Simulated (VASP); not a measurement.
# VO2 (P4_2/mnm) in VASP: notebook

The runs below take VO2 through single point, with PBE, LDA.

Everything below comes from runs of VASP 6.6.1. Logs are shortened: lines on timing, memory, paths and dates and some standing lists are left out, and cuts for length are marked.

**1. The cell of the first run**

Symmetry: P4_2/mnm, No. 136, tetragonal system. The conventional cell has a = 4.415 Å, b = 4.415 Å, c = 2.982 Å, α = 90.00°, β = 90.00°, γ = 90.00°. Within 2.5 Å of V (site symmetry mmm) lie 6 O at 1.87 to 1.95 Å. O (site symmetry m2m) has 3 V at 1.87 to 1.95 Å and 9 O at 2.50 to 2.70 Å within 2.7 Å.

**2. Single point, PBE, collinear spin, ferromagnetic start**

Contents of INCAR:

```
  ALGO = Normal
  EDIFF = 1E-6
  ENCUT = 600
  GGA = PE
  GGA_COMPAT = False
  ISIF = 2
  ISMEAR = -1
  ISPIN = 2
  LASPH = True
  LCHARG = False
  LMAXMIX = 4
  LORBIT = 11
  LREAL = False
  LWAVE = False
  MAGMOM = 2 2 0 0 0 0
  NBANDS = 38
  NELM = 200
  PREC = Accurate
  SIGMA = 0.05
```

Contents of KPOINTS:

```
k-points
0
Gamma
  6 6 9
```

Contents of POSCAR:

```
VO2
1.0
    4.4151925128      0.0000000000      0.0000000000
    0.0000000000      4.4151925128      0.0000000000
    0.0000000000      0.0000000000      2.9823009287
V O
2 4
Direct
    0.5000000000      0.5000000000      0.5000000000
    0.0000000000      0.0000000000      0.0000000000
    0.2003580000      0.7996420000      0.5000000000
    0.7996420000      0.2003580000      0.5000000000
    0.7003580000      0.7003580000      0.0000000000
    0.2996420000      0.2996420000      0.0000000000
```

Potentials or basis: VASP PAW PBE potentials, release 64 (V_sv, O).

Started as:

```bash
cat potpaw_PBE.64/V_sv/POTCAR potpaw_PBE.64/O/POTCAR > POTCAR
mpirun -np 1 vasp_std > vasp.out
```

OUTCAR:

```text
EDIFF = 1E-6
   ENCUT = 600
   GGA = PE
   ISIF = 2
   ISMEAR = -1
   ISPIN = 2
   LASPH = True
   LORBIT = 11
   LREAL = False
   NELM = 200
   PREC = Accurate

 ion  position               nearest neighbor table
   1  0.500  0.500  0.500-   3 1.87   4 1.87   5 1.95   6 1.95   5 1.95   6 1.95
   2  0.000  0.000  0.000-   5 1.87   6 1.87   3 1.95   4 1.95   3 1.95   4 1.95
   3  0.200  0.800  0.500-   1 1.87   2 1.95   2 1.95
   4  0.800  0.200  0.500-   1 1.87   2 1.95   2 1.95
   5  0.700  0.700  0.000-   2 1.87   1 1.95   1 1.95
   6  0.300  0.300  0.000-   2 1.87   1 1.95   1 1.95

  LATTYP: Found a simple tetragonal cell.
 ALAT       =     4.4151925128
 C/A-ratio  =     0.6754633960

  Lattice vectors:

 A1 = (   4.4151925128,   0.0000000000,   0.0000000000)
 A2 = (   0.0000000000,   4.4151925128,   0.0000000000)
 A3 = (   0.0000000000,   0.0000000000,   2.9823009287)

Analysis of symmetry for initial positions (statically):
=====================================================================
 Subroutine PRICEL returns:
 Original cell was already a primitive cell.

 Routine SETGRP: Setting up the symmetry group for a
 simple tetragonal supercell.

 Subroutine GETGRP returns: Found 16 space group operations
 (whereof  8 operations were pure point group operations)
 out of a pool of 16 trial point group operations.

The static configuration has the point symmetry D_2h.
 The point group associated with its full space group is D_4h.

Analysis of symmetry for dynamics (positions and initial velocities):
=====================================================================
 Subroutine PRICEL returns:
 Original cell was already a primitive cell.

 Routine SETGRP: Setting up the symmetry group for a
 simple tetragonal supercell.

 Subroutine GETGRP returns: Found 16 space group operations
 (whereof  8 operations were pure point group operations)
 out of a pool of 16 trial point group operations.

The dynamic configuration has the point symmetry D_2h.
 The point group associated with its full space group is D_4h.

Analysis of structural, dynamic, and magnetic symmetry:
=====================================================================
 Subroutine PRICEL returns:
 Original cell was already a primitive cell.

 Routine SETGRP: Setting up the symmetry group for a
 simple tetragonal supercell.

 Subroutine GETGRP returns: Found 16 space group operations
 (whereof  8 operations were pure point group operations)
 out of a pool of 16 trial point group operations.

The overall configuration has the point symmetry D_2h.
 The point group associated with its full space group is D_4h.

 Subroutine INISYM returns: Found 16 space group operations
 (whereof  8 operations are pure point group operations),
 and found     1 'primitive' translations

----------------------------------------------------------------------------------------

                                     Primitive cell

  volume of cell :      58.1368

  direct lattice vectors                    reciprocal lattice vectors
     4.415192513  0.000000000  0.000000000     0.226490690  0.000000000  0.000000000
     0.000000000  4.415192513  0.000000000     0.000000000  0.226490690  0.000000000
     0.000000000  0.000000000  2.982300929     0.000000000  0.000000000  0.335311568

  length of vectors
     4.415192513  4.415192513  2.982300929     0.226490690  0.226490690  0.335311568

  position of ions in fractional coordinates (direct lattice)
     0.500000000  0.500000000  0.500000000
     0.000000000  0.000000000  0.000000000
     0.200358000  0.799642000  0.500000000
     0.799642000  0.200358000  0.500000000
     0.700358000  0.700358000  0.000000000
     0.299642000  0.299642000  0.000000000

  ion indices of the primitive-cell ions
   primitive index   ion index
                 1           1
                 2           2
                 3           3
[... 31 lines left out ...]
            Coordinates               Weight
  0.000000  0.000000  0.000000      1.000000
  0.166667  0.000000  0.000000      4.000000
  0.333333  0.000000  0.000000      4.000000
  0.500000  0.000000  0.000000      2.000000
  0.166667  0.166667  0.000000      4.000000
  0.333333  0.166667  0.000000      8.000000
[... 16 lines left out ...]
  0.333333  0.000000  0.222222      8.000000
  0.500000  0.000000  0.222222      4.000000
 [... further k-points ...]
   k-points           NKPTS =     50   k-points in BZ     NKDIM =     50   number of bands    NBANDS=     38
   number of dos      NEDOS =    301   number of ions     NIONS =      6
   total plane-waves  NPLWV =  31104
   dimension x,y,z NGX =    36 NGY =   36 NGZ =   24
   dimension x,y,z NGXF=    72 NGYF=   72 NGZF=   48
   ions per type =               2   4
   NGX,Y,Z   is equivalent  to a cutoff of  13.56, 13.56, 13.38 a.u.
   NGXF,Y,Z  is equivalent  to a cutoff of  27.11, 27.11, 26.76 a.u.
 SYSTEM =  unknown system
   PREC   = accura    normal or accurate (medium, high low for compatibility)
   ISTART =      0    job   : 0-new  1-cont  2-samecut
   ICHARG =      2    charge: 1-file 2-atom 10-const
   ISPIN  =      2    spin polarized calculation?
   LNONCOLLINEAR =      F non collinear calculations
   LSORBIT =      F    spin-orbit coupling
   LASPH  =      T    aspherical Exc in radial PAW
   ENCUT  =  600.0 eV  44.10 Ry    6.64 a.u.   8.82  8.82  5.96*2*pi/ulx,y,z
   NELM   =    200;   NELMIN=  2; NELMDL= -5     # of ELM steps
   EDIFF  = 0.1E-05   stopping-criterion for ELM
   LREAL  =      F    real-space projection
   EDIFFG = 0.1E-04   stopping-criterion for IOM
   NSW    =      0    number of steps for IOM
   IBRION =     -1    ionic relax: 0-MD 1-quasi-New 2-CG
   NFREE  =      0    steps in history (QN), initial steepest desc. (CG)
   ISIF   =      2    stress and relaxation
   ISYM   =      2    0-nonsym 1-usesym 2-fastsym
   POTIM  = 0.5000    time-step for ionic-motion
   TEBEG  =    0.0;   TEEND  =   0.0 temperature during run
   PSTRESS=    0.0 pullay stress
   NELECT =      50.0000    total number of electrons
   NUPDOWN=      -1.0000    fix difference up-down
   EMIN   =  10.00;   EMAX   =-10.00  energy-range for DOS
   EFERMI =   0.00;   METHOD = LEGACY
   ISMEAR =    -1;   SIGMA  =   0.05  broadening in eV -4-tet -1-fermi 0-gaus
   EFERMI_NEDOS =   21; number of points for ismear=-14 and -15
   IALGO  =     38    algorithm
   IMIX   =      4    mixing-type and parameters
     AMIX     =   0.40;   BMIX     =  1.00
     AMIX_MAG =   1.60;   BMIX_MAG =  1.00
  volume/ion in A,a.u.               =       9.69        65.39
  Fermi-wavevector in a.u.,A,eV,Ry     =   1.556854  2.942028 32.977729  2.423795
  Thomas-Fermi vector in A             =   2.660589
   LORBIT       =     11    0 simple, 1 ext, 2 COOP (PROOUT), +10 PAW based schemes
   GGA     = PE    functional components
   LHFCALC =     F    Hartree Fock is set to
   AEXX    =    0.0000 exact exchange contribution
   IVDW    =     0    specifies the selected vdW correction
   LEPSILON=     F    determine dielectric tensor
   LRPA    =     F    only Hartree local field effects (RPA)
 spin polarized calculation
  energy-cutoff  :      600.00
  volume of cell :       58.14
 maximum number of plane-waves:      1964
 NGX is ok and might be reduce to    36

 number of electron      50.0000021 magnetization       1.9998917

 Free energy of the ion-electron system (eV)
  ---------------------------------------------------
  ext. energy  EPLUGINS =         0.00000000
  ---------------------------------------------------
  free energy    TOTEN  =       -51.72289165 eV

  energy without entropy =      -51.68435199  energy(sigma->0) =      -51.70362182

 E-fermi :   6.4944     XC(G=0): -11.8824

 val. band max:        6.4867051096   @ k =   0.0000   0.0000   0.4444
 cond. band min:       6.4997971730   @ k =   0.5000   0.5000   0.3333
 fundamental gap:      0.0130920634
 Fermi energy:         6.4943608738

 spin component 1

 k-point     1 :       0.0000    0.0000    0.0000
  band No.  band energies     occupation
      1     -59.5368      1.00000
      2     -59.5249      1.00000
      3     -33.3970      1.00000
      4     -33.3970      1.00000
      5     -33.3216      1.00000
      6     -33.2941      1.00000
[... 949 lines left out ...]
     36      16.7887      0.00000
     37      19.8502      0.00000

 [... further k-points ...]

 spin component 2

 k-point     1 :       0.0000    0.0000    0.0000
  band No.  band energies     occupation
      1     -58.4203      1.00000
      2     -58.4076      1.00000
      3     -32.3506      1.00000
      4     -32.3506      1.00000
      5     -32.2080      1.00000
      6     -32.1781      1.00000
[... 949 lines left out ...]
     36      16.9082      0.00000
     37      20.1731      0.00000

 [... further k-points ...]

 [bands above 37 left out]

------------------------ aborting loop because EDIFF is reached ----------------------------------------

  FORCE on cell =-STRESS in cart. coord.  units (eV):
  Direction    XX          YY          ZZ          XY          YZ          ZX
  --------------------------------------------------------------------------------------
  -------------------------------------------------------------------------------------
  Total        4.5902011      4.5902011     -2.5373295      0.0000000      0.0000000      0.0000000
  in kB      126.5002950    126.5002950    -69.9256809      0.0000000      0.0000000      0.0000000
  external PRESSURE =      61.0249697 kB  Pullay stress =       0.0000000 kB

 VOLUME and BASIS-vectors are now :
 -----------------------------------------------------------------------------
  energy-cutoff  :      600.00
  volume of cell :       58.14
      direct lattice vectors                 reciprocal lattice vectors
     4.415192513  0.000000000  0.000000000     0.226490690  0.000000000  0.000000000
     0.000000000  4.415192513  0.000000000     0.000000000  0.226490690  0.000000000
     0.000000000  0.000000000  2.982300929     0.000000000  0.000000000  0.335311568

 POSITION                                       TOTAL-FORCE (eV/Angst)
 -----------------------------------------------------------------------------------
      2.20760      2.20760      1.49115        -0.000000      0.000000      0.000000
      0.00000      0.00000      0.00000        -0.000000      0.000000      0.000000
      0.88462      3.53057      1.49115        -0.155947      0.155947      0.000000
      3.53057      0.88462      1.49115         0.155947     -0.155947     -0.000000
      3.09222      3.09222      0.00000        -0.155947     -0.155947     -0.000000
      1.32298      1.32298      0.00000         0.155947      0.155947      0.000000
 -----------------------------------------------------------------------------------
    total drift:                                0.000000      0.000000      0.000000

  FREE ENERGIE OF THE ION-ELECTRON SYSTEM (eV)
  ---------------------------------------------------
  free  energy   TOTEN  =       -51.7228916493 eV

  energy  without entropy=      -51.6843519854  energy(sigma->0) =      -51.70362182

 total charge

# of ion       s       p       d       tot
------------------------------------------
    1        2.287   6.341   2.910  11.539
    2        2.287   6.341   2.910  11.539
    3        1.571   3.490   0.000   5.060
    4        1.571   3.490   0.000   5.060
    5        1.571   3.490   0.000   5.060
    6        1.571   3.490   0.000   5.060
--------------------------------------------------
tot         10.857  26.642   5.820  43.319

 magnetization (x)

# of ion       s       p       d       tot
------------------------------------------
    1        0.015   0.013   1.031   1.059
    2        0.015   0.013   1.031   1.059
    3       -0.002  -0.054   0.000  -0.056
    4       -0.002  -0.054   0.000  -0.056
    5       -0.002  -0.054   0.000  -0.056
    6       -0.002  -0.054   0.000  -0.056
--------------------------------------------------
tot          0.023  -0.191   2.061   1.893
```

Wall time 2.8 min (1 thread of AMD EPYC 9R45 (Zen 5), shared host); peak memory 0.29 GiB.

What came out:

```
Free energy                                           : -51.7229 eV
Pressure                                              : 6.1 GPa
Largest force                                         : 0.221 eV/Å
Band gap on the k mesh                                : zero (filled and empty bands overlap)
Net moment                                            : 2.00 μB per cell
Site moments                                          : V +1.06; O -0.06 μB
Valence electrons inside the program's atomic spheres : V 11.54; O 5.06
```

Forces in eV/Å, atoms in the order of the input:
```
V    0.000  0.000  0.000
V    0.000  0.000  0.000
O   -0.156  0.156  0.000
O    0.156 -0.156  0.000
O   -0.156 -0.156  0.000
O    0.156  0.156  0.000
```

Levels at points of the mesh, in eV from the Fermi level:
Spin up:
```
           k point  band 23  band 24  band 25  band 26  band 27  band 28  band 29  band 30
(0.00, 0.00, 0.00)    -1.75    -1.23    -0.86    -0.52    -0.39    -0.38    -0.38     2.04
(0.50, 0.00, 0.00)    -2.06    -2.06    -0.14    -0.14     0.41     0.41     0.98     0.98
(0.50, 0.50, 0.00)    -2.58    -2.58    -0.79    -0.79    -0.35    -0.35     1.41     1.41
```
Spin down:
```csv
k point,band 20,band 21,band 22,band 23,band 24,band 25,band 26,band 27,band 28,band 29
"(0.00, 0.00, 0.00)",-3.96,-2.25,-1.85,-1.85,-1.38,0.48,0.65,0.72,0.82,0.82
"(0.50, 0.00, 0.00)",-4.72,-3.49,-3.49,-2.17,-2.17,1.11,1.11,1.54,1.54,1.90
"(0.50, 0.50, 0.00)",-3.65,-3.06,-3.06,-2.62,-2.62,0.49,0.49,0.85,0.85,2.21
```

Caveat: the stress differs along the axes, from -7 to 13 GPa; semilocal functionals often make such compounds metallic where correlation or magnetic order opens a gap, which also shifts bond lengths.

[end of part 1 of 2]
